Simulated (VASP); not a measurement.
Pb:

```
Pb
1.0
     0.00000    3.52780    3.52780
     3.52780    0.00000    3.52780
     3.52780    3.52780    0.00000
Pb
2
Direct
  0.00000 0.00000 0.00000
  0.25000 0.25000 0.25000
```

This isn't the form of Pb at room conditions, which is fcc.

Base run:

```yaml
Program: VASP 6.6.1
Functional: PBE
Potentials_or_basis: VASP PAW PBE potentials, release 64 (Pb_d)
Cutoff: 500 eV
k_mesh: 9 × 9 × 9
Occupations: fermi-dirac, width 0.05 eV
Spin: no spin polarisation
```

Its results: band gap on the k mesh zero (bands 14 and 15 overlap by 1.01 eV); pressure 0.0 GPa.

Task: The run is repeated on the same cell with these changes: functional from PBE to LDA; potentials or basis from VASP PAW PBE potentials, release 64 (Pb_d) to VASP PAW LDA potentials, release 64 (Pb_d). What comes out?

Result: Band gap on the k mesh zero (bands 14 and 15 overlap by 1.01 eV); pressure -2.7 GPa.

Caveats: spin-orbit coupling is left out, which moves the levels of the heavy elements.

Wall time of the runs with 2 atoms in the input: LDA single point, 37 s; PBE single point, 39 s. They ran on one MPI rank of Intel Xeon (Emerald Rapids). Launch command: `mpirun -np 1 vasp_std > vasp.out`. This isn't a like-for-like benchmark. The hosts were shared with other jobs.
